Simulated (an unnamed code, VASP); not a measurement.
**Two plane-wave programs on Al2Cu**

```
Al Cu
1.0
     4.05134    0.00000    0.00000
     0.00000    4.05134    0.00000
     0.00000    0.00000    2.80817
Al Cu
2 1
Direct
  0.50000 0.00000 0.50000
  0.00000 0.50000 0.50000
  0.00000 0.00000 0.00000
```

Alike in both runs: functional LDA; k mesh 14 × 14 × 20; occupations gaussian, width 0.1 eV; no spin polarisation.

The unnamed code relaxed the structure, and its values are those at the end. VASP's run is a single point on that final structure, the one shown.

```csv
,VASP,unnamed code
version,VASP 6.6.1,unnamed code
potentials or method,"VASP PAW LDA potentials, release 64 (Al, Cu)","scalar-relativistic, plane waves, PAW"
plane-wave cutoff (eV),520,420
valence electrons in the cell,17,25
```

```csv
,VASP,unnamed code,unnamed code less VASP
gap on the k mesh at the Fermi level (eV),none,none,-
pressure (GPa),-0.1,0.0,+0.08
```

The unnamed code warns that its potentials were made for another functional, while VASP's fit it. LDA's correlation is that of Perdew and Zunger in VASP and of Perdew and Wang (1992) in the unnamed code. A gap of «none» marks a metal or a gap that the smearing closes. VASP's potentials hold 17 valence electrons a cell and the unnamed code's 25, so a difference there can come from the potentials and not from the codes.

Run times:

|  | unnamed code | VASP |
| --- | --- | --- |
| wall time | 24 s | not given |
| run on | 4 threads | 1 core |
| processor | Arm Neoverse V2 | Intel Xeon 8259CL |
| launch command | `dft run input.yaml --threads 4 --pin off --max-ram 10240MiB --backend cpu --events-out ev --progress --plain --runs-dir out` | `mpirun -np 1 vasp_std > vasp.out` |

Each run was timed once on a shared host, so it is rough. The unnamed code's time covers its whole relaxation, of 5 steps. The unnamed code was a development build.
